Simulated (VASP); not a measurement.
ZnF2:

```
Zn F
1.0
     0.00000    2.49265    2.49265
     2.49265    0.00000    2.49265
     2.49265    2.49265    0.00000
Zn F
1 2
Direct
  0.00000 0.00000 0.00000
  0.25000 0.25000 0.25000
  0.75000 0.75000 0.75000
```

Program: VASP 6.6.1. Alike in all runs: task single point; no spin polarisation; cell as given; k mesh 8 × 8 × 8.

Order these runs on this cell by their pressure, lowest first.
A. level r2SCAN; potentials or basis VASP PAW PBE potentials, release 64 (Zn, F); cutoff (eV) 660; smearing gaussian 0.01 eV
B. level PBE; potentials or basis VASP PAW PBE potentials, release 64 (Zn, F); cutoff (eV) 600; smearing fermi-dirac 0.02 eV
C. level LDA; potentials or basis VASP PAW LDA potentials, release 64 (Zn, F); cutoff (eV) 600; smearing gaussian 0.01 eV

C (-5.9 GPa), A (0.3 GPa), B (7.5 GPa).

Caveats: the structure was generated, so it needn't be the stable form of ZnF2; the cell stands under pressure (at least some runs); the cell stands under tension (at least some runs); the PAW data sets were made with another functional, which shifts forces and pressure a little (at least some runs).

Wall time of the runs with 3 atoms in the input: LDA single point, 13 s; PBE single point, 15 s; r2SCAN single point, 64 s. They ran on one MPI rank of Intel Xeon Platinum 8488C (Sapphire Rapids). Launch command: `mpirun -np 1 vasp_std > vasp.out`. Each time covers all that its run computed. The hosts were shared, so the times are rough.
